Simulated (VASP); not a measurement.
Here is a VASP 6.6.1 calculation.

INCAR

```
SYSTEM = AlCr2C
PREC     = Accurate       ! precision mode
ENCUT    = 600            ! plane-wave cutoff, eV
EDIFF    = 1E-6           ! SCF threshold, eV
ISMEAR   = 0              ! smearing method
SIGMA    = 0.1            ! smearing width, eV
LREAL    = .False.        ! projectors in reciprocal space
LASPH    = .True.         ! aspherical terms in the spheres
NELM     = 60             ! most SCF steps
ALGO     = Normal         ! electronic algorithm
ISIF     = 4              ! what is computed and relaxed
LWAVE    = .False.        ! write WAVECAR
LCHARG   = .False.        ! write CHGCAR
GGA      = PE             ! functional
IBRION   = 2              ! ionic algorithm
NSW      = 50             ! ionic steps
EDIFFG   = -0.01          ! ionic threshold
```

The input KPOINTS:

```
regular mesh
0
Gamma
  12 12 4
  0 0 0
```

POSCAR

```
AlCr2C
1.0
    2.8131745177      0.0000000000      0.0000000000
   -1.4065872589      2.4362805976      0.0000000000
    0.0000000000      0.0000000000     12.5614503013
Al Cr C
2 4 2
Direct
    0.6666666667      0.3333333333      0.2500000000
    0.3333333333      0.6666666667      0.7500000000
    0.3333333333      0.6666666667      0.4156980498
    0.6666666667      0.3333333333      0.9156980498
    0.6666666667      0.3333333333      0.5843019502
    0.3333333333      0.6666666667      0.0843019502
    0.0000000000      0.0000000000      0.5000000000
    0.0000000000      0.0000000000      0.0000000000
```

Potentials or basis: VASP PAW PBE potentials, release 64 (Al, Cr_pv, C).

The run is started by

```bash
$ cat potpaw_PBE.64/Al/POTCAR potpaw_PBE.64/Cr_pv/POTCAR potpaw_PBE.64/C/POTCAR > POTCAR
$ mpirun -np 1 vasp_std > vasp.out
```

Task: Predict the band gap on the k mesh.

Result: Zero (bands 31 and 32 overlap by 0.85 eV).

Final structure:
```yaml
crystal:
  lattice:
    - [2.81291, 0.00000, 0.00000]
    - [-1.40645, 2.43605, 0.00000]
    - [0.00000, 0.00000, 12.56384]
  atoms:
    - { symbol: Al, position: [0.66667, 0.33333, 0.25000] }
    - { symbol: Al, position: [0.33333, 0.66667, 0.75000] }
    - { symbol: Cr, position: [0.33333, 0.66667, 0.41445] }
    - { symbol: Cr, position: [0.66667, 0.33333, 0.91445] }
    - { symbol: Cr, position: [0.66667, 0.33333, 0.58555] }
    - { symbol: Cr, position: [0.33333, 0.66667, 0.08555] }
    - { symbol: C, position: [0.00000, 0.00000, 0.50000] }
    - { symbol: C, position: [0.00000, 0.00000, 0.00000] }
```

Caveat: the run has no spin polarisation. Spin polarisation is off, so any magnetic state and its effect on volume and gap are missing.

Time and hardware: the PBE cell relaxation behind this (8 atoms in its input) needed 9.2 min on one MPI rank of Intel Xeon Platinum 8259CL (Skylake/Cascade Lake). The host was shared with other jobs, which can slow a run.
